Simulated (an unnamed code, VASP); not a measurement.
NbC: VASP beside the unnamed code

```
Nb C
1.0
     0.00000    2.23455    2.23455
     2.23455    0.00000    2.23455
     2.23455    2.23455    0.00000
Nb C
1 1
Direct
  0.00000 0.00000 0.00000
  0.50000 0.50000 0.50000
```

Alike in both runs: functional BLYP; k mesh 10 × 10 × 10; occupations fermi-dirac, width 0.05 eV; no spin polarisation.

```csv
,VASP,unnamed code
version,VASP 6.6.1,unnamed code
potentials or method,"VASP PAW PBE potentials, release 64 (Nb_sv, C), cutoff 600 eV","all-electron LAPW, scalar-relativistic"
task,single point,band structure
```

|  | VASP | unnamed code | unnamed code less VASP |
| --- | --- | --- | --- |
| gap on the k mesh at the Fermi level (eV) | none | none | - |
| pressure (GPa) | 13.9 | 13.9 | 0.00 |

VASP's potentials were made for PBE, not for BLYP. A gap of «none» marks a metal or a gap that the smearing closes. The unnamed code ran all-electron here, and VASP with PAW potentials.

Cost of the runs:

- unnamed code: 15 s of wall time on 1 thread of an Arm Neoverse V2, started by `dft run input.yaml --threads 1 --pin off --max-ram 3072MiB --backend cpu --events-out ev --progress --plain --runs-dir out`.

Each run was timed once on a shared host, so it is rough. A time includes anything else that the run computed. The unnamed code was a development build. These times show the scale of the cost.
